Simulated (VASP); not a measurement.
# CdTe in VASP: relaxation of the atoms with PBE+D3(BJ)

Aim: the relaxation of the atoms of CdTe with PBE+D3(BJ).

Program: VASP 6.6.1. These are calculated values, not measurements. Logs are shortened: lines on timing, memory, paths and dates and some standing lists are left out, and cuts for length are marked.

### Step 1. The cell of the first run

The cell holds a slab with vacuum, 4 atoms: a = 4.680 Å, b = 4.680 Å, c = 18.560 Å, α = 90.00°, β = 90.00°, γ = 120.00°.

### Step 2. Relaxation of the atoms, PBE+D3(BJ) (layers slid over each other)

File INCAR:

```
ALGO = Normal
DIPOL = 0.5 0.5 0.348
EDIFF = 1E-7
EDIFFG = -0.003
ENCUT = 450
GGA = PE
GGA_COMPAT = F
IBRION = 2
IDIPOL = 3
ISIF = 2
ISMEAR = 0
IVDW = 12
LASPH = T
LCHARG = F
LDIPOL = T
LREAL = F
LWAVE = F
NELM = 120
NELMDL = -8
NELMIN = 4
NSW = 40
PREC = Accurate
SIGMA = 0.05
```

File KPOINTS:

```
k-points
0
Gamma
  6 6 1
```

File POSCAR:

```
CdTe
1.0
    4.6795477151      0.0000000000      0.0000000000
   -2.3397738575      4.0526071995      0.0000000000
    0.0000000000      0.0000000000     18.5598975705
Cd Te
2 2
Selective dynamics
Direct
    0.3333333333      0.6666666667      0.2878813524  F F T
    0.7777777778      0.5555555556      0.4083228065  F F T
    0.6666666667      0.3333333333      0.2424582346  F F F
    0.4444444444      0.8888888889      0.4537565193  F F T
```

Potentials or basis: VASP PAW PBE potentials, release 64 (Cd, Te).

Started as:

```console
$ cat potpaw_PBE.64/Cd/POTCAR potpaw_PBE.64/Te/POTCAR > POTCAR
$ mpirun -np 1 vasp_std > vasp.out
```

OUTCAR:

```text
EDIFF = 1E-7
   EDIFFG = -0.003
   ENCUT = 450
   GGA = PE
   IBRION = 2
   ISIF = 2
   ISMEAR = 0
   IVDW = 12
   LASPH = T
   LREAL = F
   NELM = 120
   NELMDL = -8
   NELMIN = 4
   NSW = 40
   PREC = Accurate
 IVDW          = 12

 ion  position               nearest neighbor table
   1  0.333  0.667  0.288-   3 2.83   3 2.83   3 2.83   4 3.21   2 3.27   2 3.27
   2  0.778  0.556  0.408-   4 2.83   4 2.83   4 2.83   3 3.21   1 3.27   1 3.27
   3  0.667  0.333  0.242-   1 2.83   1 2.83   1 2.83   2 3.21
   4  0.444  0.889  0.454-   2 2.83   2 2.83   2 2.83   1 3.21

  LATTYP: Found a hexagonal cell.
 ALAT       =     4.6795477151
 C/A-ratio  =     3.9661733784

  Lattice vectors:

 A1 = (   4.6795477151,   0.0000000000,   0.0000000000)
 A2 = (  -2.3397738575,   4.0526071995,   0.0000000000)
 A3 = (   0.0000000000,   0.0000000000,  18.5598975705)

Analysis of symmetry for initial positions (statically):
=====================================================================
 Subroutine PRICEL returns:
 Original cell was already a primitive cell.

 Routine SETGRP: Setting up the symmetry group for a
 hexagonal supercell.

 Subroutine GETGRP returns: Found  2 space group operations
 (whereof  2 operations were pure point group operations)
 out of a pool of 24 trial point group operations.

The static configuration has the point symmetry C_1h.

Analysis of symmetry for dynamics (positions and initial velocities):
=====================================================================
 Subroutine PRICEL returns:
 Original cell was already a primitive cell.

 Routine SETGRP: Setting up the symmetry group for a
 hexagonal supercell.

 Subroutine GETGRP returns: Found  2 space group operations
 (whereof  2 operations were pure point group operations)
 out of a pool of 24 trial point group operations.

The dynamic configuration has the point symmetry C_1h.

Analysis of constrained symmetry for selective dynamics:
=====================================================================
 Subroutine PRICEL returns:
 Original cell was already a primitive cell.

 Routine SETGRP: Setting up the symmetry group for a
 hexagonal supercell.

 Subroutine GETGRP returns: Found  2 space group operations
 (whereof  2 operations were pure point group operations)
 out of a pool of 24 trial point group operations.

The constrained configuration has the point symmetry C_1h.

 Subroutine INISYM returns: Found  2 space group operations
 (whereof  2 operations are pure point group operations),
 and found     1 'primitive' translations

----------------------------------------------------------------------------------------

                                     Primitive cell

  volume of cell :     351.9767

  direct lattice vectors                    reciprocal lattice vectors
     4.679547715  0.000000000  0.000000000     0.213695866  0.123377366  0.000000000
    -2.339773857  4.052607199  0.000000000     0.000000000  0.246754731  0.000000000
     0.000000000  0.000000000 18.559897570     0.000000000  0.000000000  0.053879608

  length of vectors
     4.679547715  4.679547715 18.559897570     0.246754731  0.246754731  0.053879608

  position of ions in fractional coordinates (direct lattice)
     0.333333333  0.666666667  0.287881352
     0.777777778  0.555555556  0.408322807
     0.666666667  0.333333333  0.242458235
     0.444444444  0.888888889  0.453756519

  ion indices of the primitive-cell ions
   primitive index   ion index
                 1           1
                 2           2
                 3           3
                 4           4

----------------------------------------------------------------------------------------

 KPOINTS: k-points

Automatic generation of k-mesh.
 Grid dimensions read from file:
 generate k-points for:    6    6    1

 Generating k-lattice:

  Cartesian coordinates                     Fractional coordinates (reciprocal lattice)
     0.035615978  0.020562894  0.000000000     0.166666667  0.000000000  0.000000000
     0.000000000  0.041125789  0.000000000     0.000000000  0.166666667  0.000000000
     0.000000000  0.000000000  0.053879608     0.000000000  0.000000000  1.000000000

  Length of vectors
     0.041125789  0.041125789  0.053879608

  Shift w.r.t. Gamma in fractional coordinates (k-lattice)
     0.000000000  0.000000000  0.000000000

 Subroutine IBZKPT returns following result:
 ===========================================

 Found     13 irreducible k-points:

 Following reciprocal coordinates:
            Coordinates               Weight
  0.000000  0.000000  0.000000      1.000000
  0.166667  0.000000  0.000000      4.000000
  0.000000  0.166667  0.000000      2.000000
  0.333333 -0.000000  0.000000      4.000000
  0.000000  0.333333  0.000000      2.000000
  0.500000  0.000000  0.000000      2.000000
  0.000000  0.500000  0.000000      1.000000
  0.166667  0.166667  0.000000      4.000000
 -0.333333  0.166667  0.000000      2.000000
  0.333333  0.166667  0.000000      4.000000
 -0.166667  0.500000  0.000000      4.000000
  0.500000  0.333333  0.000000      4.000000
  0.333333  0.333333  0.000000      2.000000
   k-points           NKPTS =     13   k-points in BZ     NKDIM =     13   number of bands    NBANDS=     22
   number of dos      NEDOS =    301   number of ions     NIONS =      4
   total plane-waves  NPLWV = 131072
   dimension x,y,z NGX =    32 NGY =   32 NGZ =  128
   dimension x,y,z NGXF=    64 NGYF=   64 NGZF=  256
   ions per type =               2   2
   NGX,Y,Z   is equivalent  to a cutoff of  11.37, 11.37, 11.47 a.u.
   NGXF,Y,Z  is equivalent  to a cutoff of  22.74, 22.74, 22.93 a.u.
 SYSTEM =  unknown system
   PREC   = accura    normal or accurate (medium, high low for compatibility)
   ISTART =      0    job   : 0-new  1-cont  2-samecut
   ICHARG =      2    charge: 1-file 2-atom 10-const
   ISPIN  =      1    spin polarized calculation?
   LNONCOLLINEAR =      F non collinear calculations
   LSORBIT =      F    spin-orbit coupling
   LASPH  =      T    aspherical Exc in radial PAW
   ENCUT  =  450.0 eV  33.07 Ry    5.75 a.u.   8.09  8.09 32.10*2*pi/ulx,y,z
   NELM   =    120;   NELMIN=  4; NELMDL= -8     # of ELM steps
   EDIFF  = 0.1E-06   stopping-criterion for ELM
   LREAL  =      F    real-space projection
   EDIFFG = -.3E-02   stopping-criterion for IOM
   NSW    =     40    number of steps for IOM
   IBRION =      2    ionic relax: 0-MD 1-quasi-New 2-CG
   NFREE  =      1    steps in history (QN), initial steepest desc. (CG)
   ISIF   =      2    stress and relaxation
   ISYM   =      2    0-nonsym 1-usesym 2-fastsym
   POTIM  = 0.5000    time-step for ionic-motion
   TEBEG  =    0.0;   TEEND  =   0.0 temperature during run
   PSTRESS=    0.0 pullay stress
   NELECT =      36.0000    total number of electrons
   NUPDOWN=      -1.0000    fix difference up-down
   EMIN   =  10.00;   EMAX   =-10.00  energy-range for DOS
   EFERMI =   0.00;   METHOD = LEGACY
   ISMEAR =     0;   SIGMA  =   0.05  broadening in eV -4-tet -1-fermi 0-gaus
   EFERMI_NEDOS =   21; number of points for ismear=-14 and -15
   IALGO  =     38    algorithm
   IMIX   =      4    mixing-type and parameters
     AMIX     =   0.40;   BMIX     =  1.00
     AMIX_MAG =   1.60;   BMIX_MAG =  1.00
  volume/ion in A,a.u.               =      87.99       593.81
  Fermi-wavevector in a.u.,A,eV,Ry     =   0.765604  1.446782  7.975053  0.586150
  Thomas-Fermi vector in A             =   1.865761
   LORBIT       =      0    0 simple, 1 ext, 2 COOP (PROOUT), +10 PAW based schemes
   GGA     = PE    functional components
   LHFCALC =     F    Hartree Fock is set to
   AEXX    =    0.0000 exact exchange contribution
   IVDW    =    12    specifies the selected vdW correction
   LEPSILON=     F    determine dielectric tensor
   LRPA    =     F    only Hartree local field effects (RPA)
 conjugate gradient relaxation of ions
 non-spin polarized calculation
 Gauss-broadening in eV      SIGMA  =   0.05
  energy-cutoff  :      450.00
  volume of cell :      351.98
 maximum number of plane-waves:      7670
   NGX = 17   NGY = 17   NGZ = 65

--------------------------------------- Ionic step        1  -------------------------------------------

 number of electron      36.0000013 magnetization

 Free energy of the ion-electron system (eV)
  ---------------------------------------------------
  ext. energy  EPLUGINS =         0.00000000
  ---------------------------------------------------
  free energy    TOTEN  =        -9.05319765 eV

  energy without entropy =       -9.05319765  energy(sigma->0) =       -9.05319765

------------------------ aborting loop because EDIFF is reached ----------------------------------------

 Edisp (eV)   -1.01061

 E8    (eV) :    -0.4761
[... 111 lines left out ...]
  FREE ENERGIE OF THE ION-ELECTRON SYSTEM (eV)
  ---------------------------------------------------
  free  energy   TOTEN  =       -10.0746359572 eV

  energy  without entropy=      -10.0746359572  energy(sigma->0) =      -10.07463596

 vacuum level on the upper side and lower side of the slab       (xc-potential included)         0.009        -0.029

 dipolmoment           0.000000      0.000000      0.000735 electrons x Angstroem

[... ionic steps 4 to 7 ...]

--------------------------------------- Ionic step        8  -------------------------------------------

 number of electron      36.0000004 magnetization

------------------------ aborting loop because EDIFF is reached ----------------------------------------
[... 79 lines left out ...]
--------------------------------------- Ionic step       10  -------------------------------------------

 number of electron      36.0000004 magnetization

 dipolmoment           0.000000      0.000000     -0.000122 electrons x Angstroem

 Free energy of the ion-electron system (eV)
  ---------------------------------------------------
  ext. energy  EPLUGINS =         0.00000000
  ---------------------------------------------------
  free energy    TOTEN  =        -9.06143793 eV

  energy without entropy =       -9.06143793  energy(sigma->0) =       -9.06143793

 E-fermi :  -2.3295     XC(G=0):  -3.8729

 val. band max:       -2.5789218955   @ k =   0.0000   0.0000   0.0000
 cond. band min:      -1.2622688589   @ k =   0.0000   0.0000   0.0000
 fundamental gap:      1.3166530365
 Fermi energy:        -2.3294553092

 k-point     1 :       0.0000    0.0000    0.0000
  band No.  band energies     occupation
      1     -13.2293      2.00000
      2     -12.9538      2.00000
      3     -10.8443      2.00000
      4     -10.8004      2.00000
      5     -10.7846      2.00000
      6     -10.7813      2.00000
[... 314 lines left out ...]
     21       2.2597      0.00000
     22       3.0688      0.00000

------------------------ aborting loop because EDIFF is reached ----------------------------------------

 vacuum level on the upper side and lower side of the slab       (xc-potential included)        -0.059        -0.021

 Edisp (eV)   -1.01857

 E8    (eV) :    -0.4801

  FORCE on cell =-STRESS in cart. coord.  units (eV):
  Direction    XX          YY          ZZ          XY          YZ          ZX
  --------------------------------------------------------------------------------------
  -------------------------------------------------------------------------------------
  Total      -1.11402    -1.39725    -0.11182    -0.00000    -1.27142    -0.00000
  in kB      -5.07093    -6.36018    -0.50900    -0.00000    -5.78744    -0.00000
  external pressure =       -3.98 kB  Pullay stress =        0.00 kB
[... 19 lines left out ...]
  FREE ENERGIE OF THE ION-ELECTRON SYSTEM (eV)
  ---------------------------------------------------
  free  energy   TOTEN  =       -10.0800073753 eV

  energy  without entropy=      -10.0800073753  energy(sigma->0) =      -10.08000738

 reached required accuracy - stopping structural energy minimisation

 vacuum level on the upper side and lower side of the slab         2.899         2.937
```

It took 17 min on 1 thread of Intel Xeon 8259CL, shared host; peak memory 0.43 GiB.

Results:

| Quantity | Value |
| --- | --- |
| Free energy | -10.0800 eV |
| Energy gained by relaxing | 4.0 meV/atom |
| Ionic steps | 10 |
| Band gap on the k mesh | 1.32 eV |
| Dispersion energy per atom | -0.255 eV |

Step by step:
```tsv
step	energy change (eV)	largest force on free atoms (eV/Å)	pressure (GPa)
1	0.0000	0.1853	-0.32
2	-0.0032	0.1708	-0.34
3	-0.0108	0.1265	-0.38
4	-0.0151	0.0881	-0.45
5	-0.0155	0.0670	-0.43
6	-0.0161	0.0246	-0.41
7	-0.0162	0.0062	-0.41
8	-0.0162	0.0067	-0.41
9	-0.0162	0.0053	-0.40
10	-0.0162	0.0027	-0.40
```

Final structure:
```xyz
4
Lattice="4.6795 0.0000 0.0000 -2.3398 4.0526 0.0000 0.0000 0.0000 18.5599" Properties=species:S:1:pos:R:3 pbc="T T T"
Cd    0.0000    2.7017    5.4290
Cd    2.3398    2.2514    7.4998
Te    2.3398    1.3509    4.5000
Te    0.0000    3.6023    8.4280
```

Caveat: the cell differs from its parent crystal (layers slid over each other); spin-orbit coupling is left out, which moves the levels of the heavy elements.
